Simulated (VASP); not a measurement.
# Ga4BAs3 (Pm-3m) in VASP: further runs

Ga4BAs3 is run at these levels: PBE; tasks: single point.

Program: VASP 6.6.1. These are calculated values, not measurements. Logs are shortened: lines on timing, memory, paths and dates and some standing lists are left out, and cuts for length are marked.

## Step 1: The cell of the first run

The structure is cubic, space group Pm-3m (No. 221). The conventional cell has a = 5.192 Å, b = 5.192 Å, c = 5.192 Å, α = 90.00°, β = 90.00°, γ = 90.00°. Ga (site symmetry 4/mmm) has 2 Ga at 2.60 Å and 4 As at 2.60 Å within 3.4 Å. Within 3.4 Å of Ga (site symmetry m-3m) lie 6 Ga at 2.60 Å. Within 3.4 Å of B (site symmetry m-3m) lie 6 As at 2.60 Å. Within 3.4 Å of As (site symmetry 4/mmm) lie 4 Ga at 2.60 Å and 2 B at 2.60 Å.

The cell was generated, and may not be a known phase.

## Step 2: Single point, PBE

INCAR

```
ALGO     = Normal         # electronic algorithm
EDIFF    = 1E-6           # SCF threshold, eV
ENCUT    = 500            # plane-wave cutoff, eV
GGA      = PE             # functional
GGA_COMPAT= False        
ISIF     = 2              # what is computed and relaxed
ISMEAR   = 0              # smearing method
LASPH    = True           # aspherical terms in the spheres
LCHARG   = False          # write CHGCAR
LREAL    = False          # projectors in reciprocal space
LWAVE    = False          # write WAVECAR
NBANDS   = 45             # bands
NELM     = 120            # most SCF steps
PREC     = Accurate       # precision mode
SIGMA    = 0.2            # smearing width, eV
```

KPOINTS

```
k-points
0
Gamma
  3 3 3
```

POSCAR

```
Ga4BAs3
1.0
    5.1917420006      0.0000000000      0.0000000000
    0.0000000000      5.1917420006      0.0000000000
    0.0000000000      0.0000000000      5.1917420006
Ga B As
4 1 3
Direct
    0.5000000000      0.0000000000      0.0000000000
    0.0000000000      0.5000000000      0.0000000000
    0.0000000000      0.0000000000      0.5000000000
    0.0000000000      0.0000000000      0.0000000000
    0.5000000000      0.5000000000      0.5000000000
    0.0000000000      0.5000000000      0.5000000000
    0.5000000000      0.0000000000      0.5000000000
    0.5000000000      0.5000000000      0.0000000000
```

Potentials or basis: VASP PAW PBE potentials, release 64 (Ga_d, B, As).

Run with:

```sh
> cat potpaw_PBE.64/Ga_d/POTCAR potpaw_PBE.64/B/POTCAR potpaw_PBE.64/As/POTCAR > POTCAR
> mpirun -np 1 vasp_std > vasp.out
```

OUTCAR:

```text
EDIFF = 1E-6
   ENCUT = 500
   GGA = PE
   ISIF = 2
   ISMEAR = 0
   LASPH = True
   LREAL = False
   NELM = 120
   PREC = Accurate

 ion  position               nearest neighbor table
   1  0.500  0.000  0.000-   4 2.60   7 2.60   8 2.60   7 2.60   8 2.60   4 2.60
   2  0.000  0.500  0.000-   4 2.60   6 2.60   8 2.60   6 2.60   4 2.60   8 2.60
   3  0.000  0.000  0.500-   4 2.60   6 2.60   7 2.60   4 2.60   6 2.60   7 2.60
   4  0.000  0.000  0.000-   1 2.60   2 2.60   3 2.60   3 2.60   2 2.60   1 2.60
   5  0.500  0.500  0.500-
   6  0.000  0.500  0.500-   2 2.60   3 2.60   2 2.60   3 2.60
   7  0.500  0.000  0.500-   1 2.60   3 2.60   1 2.60   3 2.60
   8  0.500  0.500  0.000-   1 2.60   2 2.60   1 2.60   2 2.60

  LATTYP: Found a simple cubic cell.
 ALAT       =     5.1917420006

  Lattice vectors:

 A1 = (   5.1917420006,   0.0000000000,   0.0000000000)
 A2 = (   0.0000000000,   5.1917420006,   0.0000000000)
 A3 = (   0.0000000000,   0.0000000000,   5.1917420006)

Analysis of symmetry for initial positions (statically):
=====================================================================
 Subroutine PRICEL returns:
 Original cell was already a primitive cell.

 Routine SETGRP: Setting up the symmetry group for a
 simple cubic supercell.

 Subroutine GETGRP returns: Found 48 space group operations
 (whereof 48 operations were pure point group operations)
 out of a pool of 48 trial point group operations.

The static configuration has the point symmetry O_h .

Analysis of symmetry for dynamics (positions and initial velocities):
=====================================================================
 Subroutine PRICEL returns:
 Original cell was already a primitive cell.

 Routine SETGRP: Setting up the symmetry group for a
 simple cubic supercell.

 Subroutine GETGRP returns: Found 48 space group operations
 (whereof 48 operations were pure point group operations)
 out of a pool of 48 trial point group operations.

The dynamic configuration has the point symmetry O_h .

 Subroutine INISYM returns: Found 48 space group operations
 (whereof 48 operations are pure point group operations),
 and found     1 'primitive' translations

----------------------------------------------------------------------------------------

                                     Primitive cell

  volume of cell :     139.9392

  direct lattice vectors                    reciprocal lattice vectors
     5.191742001  0.000000000  0.000000000     0.192613577  0.000000000  0.000000000
     0.000000000  5.191742001  0.000000000     0.000000000  0.192613577  0.000000000
     0.000000000  0.000000000  5.191742001     0.000000000  0.000000000  0.192613577

  length of vectors
     5.191742001  5.191742001  5.191742001     0.192613577  0.192613577  0.192613577

  position of ions in fractional coordinates (direct lattice)
     0.500000000  0.000000000  0.000000000
     0.000000000  0.500000000  0.000000000
     0.000000000  0.000000000  0.500000000
     0.000000000  0.000000000  0.000000000
     0.500000000  0.500000000  0.500000000
     0.000000000  0.500000000  0.500000000
     0.500000000  0.000000000  0.500000000
     0.500000000  0.500000000  0.000000000

  ion indices of the primitive-cell ions
   primitive index   ion index
                 1           1
                 2           2
                 3           3
                 4           4
                 5           5
                 6           6
                 7           7
                 8           8

----------------------------------------------------------------------------------------

 KPOINTS: k-points

Automatic generation of k-mesh.
 Grid dimensions read from file:
 generate k-points for:    3    3    3

 Generating k-lattice:

  Cartesian coordinates                     Fractional coordinates (reciprocal lattice)
     0.064204526  0.000000000  0.000000000     0.333333333  0.000000000  0.000000000
     0.000000000  0.064204526  0.000000000     0.000000000  0.333333333  0.000000000
     0.000000000  0.000000000  0.064204526     0.000000000  0.000000000  0.333333333

  Length of vectors
     0.064204526  0.064204526  0.064204526

  Shift w.r.t. Gamma in fractional coordinates (k-lattice)
     0.000000000  0.000000000  0.000000000

 Subroutine IBZKPT returns following result:
 ===========================================

 Found      4 irreducible k-points:

 Following reciprocal coordinates:
            Coordinates               Weight
  0.000000  0.000000  0.000000      1.000000
  0.333333  0.000000  0.000000      6.000000
  0.333333  0.333333  0.000000     12.000000
  0.333333  0.333333  0.333333      8.000000
   k-points           NKPTS =      4   k-points in BZ     NKDIM =      4   number of bands    NBANDS=     45
   number of dos      NEDOS =    301   number of ions     NIONS =      8
   total plane-waves  NPLWV =  64000
   dimension x,y,z NGX =    40 NGY =   40 NGZ =   40
   dimension x,y,z NGXF=    80 NGYF=   80 NGZF=   80
   ions per type =               4   1   3
   NGX,Y,Z   is equivalent  to a cutoff of  12.81, 12.81, 12.81 a.u.
   NGXF,Y,Z  is equivalent  to a cutoff of  25.62, 25.62, 25.62 a.u.
 SYSTEM =  unknown system
   PREC   = accura    normal or accurate (medium, high low for compatibility)
   ISTART =      0    job   : 0-new  1-cont  2-samecut
   ICHARG =      2    charge: 1-file 2-atom 10-const
   ISPIN  =      1    spin polarized calculation?
   LNONCOLLINEAR =      F non collinear calculations
   LSORBIT =      F    spin-orbit coupling
   LASPH  =      T    aspherical Exc in radial PAW
   ENCUT  =  500.0 eV  36.75 Ry    6.06 a.u.   9.47  9.47  9.47*2*pi/ulx,y,z
   NELM   =    120;   NELMIN=  2; NELMDL= -5     # of ELM steps
   EDIFF  = 0.1E-05   stopping-criterion for ELM
   LREAL  =      F    real-space projection
   EDIFFG = 0.1E-04   stopping-criterion for IOM
   NSW    =      0    number of steps for IOM
   IBRION =     -1    ionic relax: 0-MD 1-quasi-New 2-CG
   NFREE  =      0    steps in history (QN), initial steepest desc. (CG)
   ISIF   =      2    stress and relaxation
   ISYM   =      2    0-nonsym 1-usesym 2-fastsym
   POTIM  = 0.5000    time-step for ionic-motion
   TEBEG  =    0.0;   TEEND  =   0.0 temperature during run
   PSTRESS=    0.0 pullay stress
   NELECT =      70.0000    total number of electrons
   NUPDOWN=      -1.0000    fix difference up-down
   EMIN   =  10.00;   EMAX   =-10.00  energy-range for DOS
   EFERMI =   0.00;   METHOD = LEGACY
   ISMEAR =     0;   SIGMA  =   0.20  broadening in eV -4-tet -1-fermi 0-gaus
   EFERMI_NEDOS =   21; number of points for ismear=-14 and -15
   IALGO  =     38    algorithm
   IMIX   =      4    mixing-type and parameters
     AMIX     =   0.40;   BMIX     =  1.00
     AMIX_MAG =   1.60;   BMIX_MAG =  1.00
  volume/ion in A,a.u.               =      17.49       118.04
  Fermi-wavevector in a.u.,A,eV,Ry     =   1.299554  2.455801 22.978080  1.688841
  Thomas-Fermi vector in A             =   2.430810
   LORBIT       =      0    0 simple, 1 ext, 2 COOP (PROOUT), +10 PAW based schemes
   GGA     = PE    functional components
   LHFCALC =     F    Hartree Fock is set to
   AEXX    =    0.0000 exact exchange contribution
   IVDW    =     0    specifies the selected vdW correction
   LEPSILON=     F    determine dielectric tensor
   LRPA    =     F    only Hartree local field effects (RPA)
 non-spin polarized calculation
 Gauss-broadening in eV      SIGMA  =   0.20
  energy-cutoff  :      500.00
  volume of cell :      139.94
 maximum number of plane-waves:      3575
 NGX is ok and might be reduce to    40

 number of electron      69.9999944 magnetization

 Free energy of the ion-electron system (eV)
  ---------------------------------------------------
  ext. energy  EPLUGINS =         0.00000000
  ---------------------------------------------------
  free energy    TOTEN  =       -29.62650353 eV

  energy without entropy =      -29.57744302  energy(sigma->0) =      -29.60197327

 E-fermi :   5.6922     XC(G=0): -10.8874

 val. band max:        5.6624665557   @ k =   0.3333   0.0000   0.0000
 cond. band min:       6.3065550047   @ k =   0.3333   0.3333   0.0000
 fundamental gap:      0.6440884490
 Fermi energy:         5.6922258911

 k-point     1 :       0.0000    0.0000    0.0000
  band No.  band energies     occupation
      1      -9.5994      2.00000
      2      -9.5994      2.00000
      3      -9.4809      2.00000
      4      -9.4675      2.00000
      5      -9.4675      2.00000
      6      -9.4272      2.00000
[... 37 lines left out ...]
     44      12.0901      0.00000
     45      12.0901      0.00000

 k-point     2 :       0.3333    0.0000    0.0000
  band No.  band energies     occupation
      1      -9.5982      2.00000
      2      -9.5356      2.00000
      3      -9.4537      2.00000
      4      -9.4254      2.00000
      5      -9.4230      2.00000
      6      -9.4192      2.00000
[... 37 lines left out ...]
     44      11.8098      0.00000
     45      11.8105      0.00000

 k-point     3 :       0.3333    0.3333    0.0000
  band No.  band energies     occupation
      1      -9.5683      2.00000
      2      -9.4573      2.00000
      3      -9.4153      2.00000
      4      -9.4138      2.00000
      5      -9.3883      2.00000
      6      -9.3812      2.00000
[... 37 lines left out ...]
     44      11.2416      0.00000
     45      12.2389      0.00000

 k-point     4 :       0.3333    0.3333    0.3333
  band No.  band energies     occupation
      1      -9.4526      2.00000
      2      -9.4526      2.00000
      3      -9.3876      2.00000
      4      -9.3876      2.00000
      5      -9.3864      2.00000
      6      -9.3444      2.00000
[... 37 lines left out ...]
     44      10.7757      0.00000
     45      10.8466      0.00000

------------------------ aborting loop because EDIFF is reached ----------------------------------------

  FORCE on cell =-STRESS in cart. coord.  units (eV):
  Direction    XX          YY          ZZ          XY          YZ          ZX
  --------------------------------------------------------------------------------------
  -------------------------------------------------------------------------------------
  Total        0.5996559      0.5996559      0.5996559     -0.0000000     -0.0000000      0.0000000
  in kB        6.8655193      6.8655193      6.8655193     -0.0000000     -0.0000000      0.0000000
  external PRESSURE =       6.8655193 kB  Pullay stress =       0.0000000 kB

 VOLUME and BASIS-vectors are now :
 -----------------------------------------------------------------------------
  energy-cutoff  :      500.00
  volume of cell :      139.94
      direct lattice vectors                 reciprocal lattice vectors
     5.191742001  0.000000000  0.000000000     0.192613577  0.000000000  0.000000000
     0.000000000  5.191742001  0.000000000     0.000000000  0.192613577  0.000000000
     0.000000000  0.000000000  5.191742001     0.000000000  0.000000000  0.192613577

 POSITION                                       TOTAL-FORCE (eV/Angst)
 -----------------------------------------------------------------------------------
      2.59587      0.00000      0.00000         0.000000      0.000000      0.000000
      0.00000      2.59587      0.00000         0.000000      0.000000      0.000000
      0.00000      0.00000      2.59587         0.000000      0.000000      0.000000
      0.00000      0.00000      0.00000         0.000000      0.000000      0.000000
      2.59587      2.59587      2.59587         0.000000      0.000000      0.000000
      0.00000      2.59587      2.59587         0.000000      0.000000      0.000000
      2.59587      0.00000      2.59587         0.000000      0.000000      0.000000
      2.59587      2.59587      0.00000         0.000000      0.000000      0.000000
 -----------------------------------------------------------------------------------
    total drift:                               -0.000000      0.000000     -0.000000

  FREE ENERGIE OF THE ION-ELECTRON SYSTEM (eV)
  ---------------------------------------------------
  free  energy   TOTEN  =       -29.6265035286 eV

  energy  without entropy=      -29.5774430167  energy(sigma->0) =      -29.60197327
```

It took 54 s on 1 thread of Intel Xeon 8481C, shared host; peak memory 0.24 GiB.

Results:

```
Free energy            : -29.6265 eV
Pressure               : 0.7 GPa
Band gap on the k mesh : zero (bands 35 and 36 overlap by 2.89 eV)
```

Levels at points of the mesh, in eV from the Fermi level:
| k point | band 31 | band 32 | band 33 | band 34 | band 35 | band 36 | band 37 | band 38 | band 39 | band 40 |
| --- | --- | --- | --- | --- | --- | --- | --- | --- | --- | --- |
| (0.00, 0.00, 0.00) | -2.88 | -2.88 | -2.88 | -2.05 | -2.05 | -2.05 | 1.00 | 1.00 | 1.00 | 2.44 |

Caveat: the k points lie up to 0.40 Å⁻¹ apart, too coarse for converged energies and pressures of a metal.

## Step 3: Single point, PBE

This run uses another cell than the first one, of 17.69 Å³/atom.

INCAR

```
  PREC = Accurate
  ENCUT = 500
  EDIFF = 1E-6
  ISMEAR = 0
  SIGMA = 0.2
  LREAL = False
  LASPH = True
  NELM = 120
  ALGO = Normal
  ISIF = 2
  LWAVE = False
  LCHARG = False
  GGA = PE
  NBANDS = 45
  GGA_COMPAT = False
```

KPOINTS

```
Automatic mesh
0
Gamma
  3 3 3
```

POSCAR

```
Ga4BAs3
1.0
    5.2113173074      0.0000000000      0.0000000000
    0.0000000000      5.2113173074      0.0000000000
    0.0000000000      0.0000000000      5.2113173074
Ga B As
4 1 3
Direct
    0.5000000000      0.5000000000      0.5000000000
    0.0000000000      0.5000000000      0.5000000000
    0.5000000000      0.0000000000      0.5000000000
    0.5000000000      0.5000000000      0.0000000000
    0.0000000000      0.0000000000      0.0000000000
    0.5000000000      0.0000000000      0.0000000000
    0.0000000000      0.5000000000      0.0000000000
    0.0000000000      0.0000000000      0.5000000000
```

Potentials or basis: VASP PAW PBE potentials, release 64 (Ga_d, B, As).

Run with:

```sh
> cat potpaw_PBE.64/Ga_d/POTCAR potpaw_PBE.64/B/POTCAR potpaw_PBE.64/As/POTCAR > POTCAR
> mpirun -np 1 vasp_std > vasp.out
```

It took 35 s on 1 thread of Intel Xeon 8481C, shared host; peak memory 0.24 GiB.

Results (log left out):

| Item | Value |
| --- | --- |
| Free energy | -29.6294 eV |
| Pressure | -0.1 GPa |
| Band gap on the k mesh | zero (bands 35 and 36 overlap by 2.84 eV) |

Levels at points of the mesh, in eV from the Fermi level:
```
           k point  band 32  band 33  band 34  band 35  band 36  band 37  band 38  band 39
(0.00, 0.00, 0.00)    -2.86    -2.86    -2.03    -2.03    -2.03     0.98     0.98     0.98
```

Caveat: the k points lie up to 0.40 Å⁻¹ apart, too coarse for converged energies and pressures of a metal.

The gap in the log of VASP goes by the Fermi energy; the results here count the filled bands.